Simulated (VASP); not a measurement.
Set up this calculation in VASP 6.6.1, as the native input.

```yaml
Task: single point
Functional: PBEsol
Dispersion: D4
Potentials_or_basis: VASP PAW PBE potentials, release 64 (Se, W_sv)
Cutoff: 400 eV
k_mesh: 12 × 12 × 1
Occupations: gaussian, width 0.03 eV
Spin: no spin polarisation
Dipole_correction: yes
Further_INCAR_settings: ALGO = Normal; EDIFF = 1e-06; NBANDS = 20; NELMDL = -8
```

The structure of WSe2 lies in POSCAR:

```
WSe2
1.0
    3.3000000000      0.0000000000      0.0000000000
   -1.6500000000      2.8578838325      0.0000000000
    0.0000000000      0.0000000000     17.3600000000
Se W
2 1
Direct
    0.6666670000      0.3333330000      0.4032258065
    0.6666670000      0.3333330000      0.5967741935
    0.3333330000      0.6666670000      0.5000000000
```

The input as run:

INCAR

```
SYSTEM = WSe2
PREC = Accurate
ENCUT = 400
EDIFF = 1E-6
ISMEAR = 0
SIGMA = 0.03
LREAL = .FALSE.
LASPH = .TRUE.
NELM = 120
ALGO = Normal
ISIF = 2
LWAVE = .FALSE.
LCHARG = .TRUE.
LDIPOL = .TRUE.
IDIPOL = 3
DIPOL = 0.5 0.5 0.500
GGA = PS
IVDW = 13
LELF = .TRUE.
LVHAR = .TRUE.
LVACPOTAV = .TRUE.
NBANDS = 20
GGA_COMPAT = .FALSE.
NELMDL = -8
```

KPOINTS

```
regular mesh
0
G
  12 12 1
  0 0 0
```

Potentials or basis: VASP PAW PBE potentials, release 64 (Se, W_sv).

Run with:

```console
$ cat potpaw_PBE.64/Se/POTCAR potpaw_PBE.64/W_sv/POTCAR > POTCAR
$ mpirun -np 1 vasp_std > vasp.out
```

It gave:

- Largest force: 0.310 eV/Å
- Band gap on the k mesh: 1.61 eV
- Dispersion energy per atom: -0.189 eV

Caveat: the PAW data sets were made with another functional, which shifts forces and pressure a little; spin-orbit coupling is left out, which moves the levels of the heavy elements.

Run time: 110 s on 1 thread of Intel(R) Xeon(R) Processor (Emerald Rapids) (shared host), peak memory 0.26 GiB.
